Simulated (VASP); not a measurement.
Set up this calculation in VASP 6.6.1, as the native input.

```yaml
Task: single point
Functional: PBEsol
Potentials_or_basis: VASP PAW PBE potentials, release 64 (Ba_sv, Te)
Cutoff: 520 eV
k_mesh: 6 × 6 × 6
Occupations: fermi-dirac, width 0.02 eV
Spin: no spin polarisation
Dipole_correction: no
Further_INCAR_settings: ALGO = Normal; EDIFF = 1e-06; NBANDS = 15
```

The structure of BaTe lies in POSCAR:

```
BaTe
1.0
    0.0000000000      3.4705935491      3.4705935491
    3.4705935491      0.0000000000      3.4705935491
    3.4705935491      3.4705935491      0.0000000000
Ba Te
1 1
Direct
    0.0000000000      0.0000000000      0.0000000000
    0.5000000000      0.5000000000      0.5000000000
```

One way to write it, as run:

INCAR

```
PREC     = Accurate       # precision mode
ENCUT    = 520            # plane-wave cutoff, eV
EDIFF    = 1E-6           # SCF threshold, eV
ISMEAR   = -1             # smearing method
SIGMA    = 0.02           # smearing width, eV
LREAL    = False          # projectors in reciprocal space
LASPH    = True           # aspherical terms in the spheres
NELM     = 60             # most SCF steps
ALGO     = Normal         # electronic algorithm
ISIF     = 2              # what is computed and relaxed
LWAVE    = False          # write WAVECAR
LCHARG   = True           # write CHGCAR
GGA      = PS             # functional
LELF     = True           # ELF
LVHAR    = True         
NBANDS   = 15             # bands
```

KPOINTS

```
regular mesh
0
Gamma
  6 6 6
```

Potentials or basis: VASP PAW PBE potentials, release 64 (Ba_sv, Te).

Command:

```bash
$ cat potpaw_PBE.64/Ba_sv/POTCAR potpaw_PBE.64/Te/POTCAR > POTCAR
$ mpirun -np 1 vasp_std > vasp.out
```

It gave:

The pressure is 0.4 GPa. The band gap on the k mesh is 1.37 eV (least direct gap 1.76 eV).

Caveat: the PAW data sets were made with another functional, which shifts forces and pressure a little; spin-orbit coupling is left out, which moves the levels of the heavy elements.

It took 29 s on 1 thread of Intel(R) Xeon(R) Platinum 8275CL CPU @ 3.00GHz (Skylake/Cascade Lake), on a shared host, peak memory 0.24 GiB.
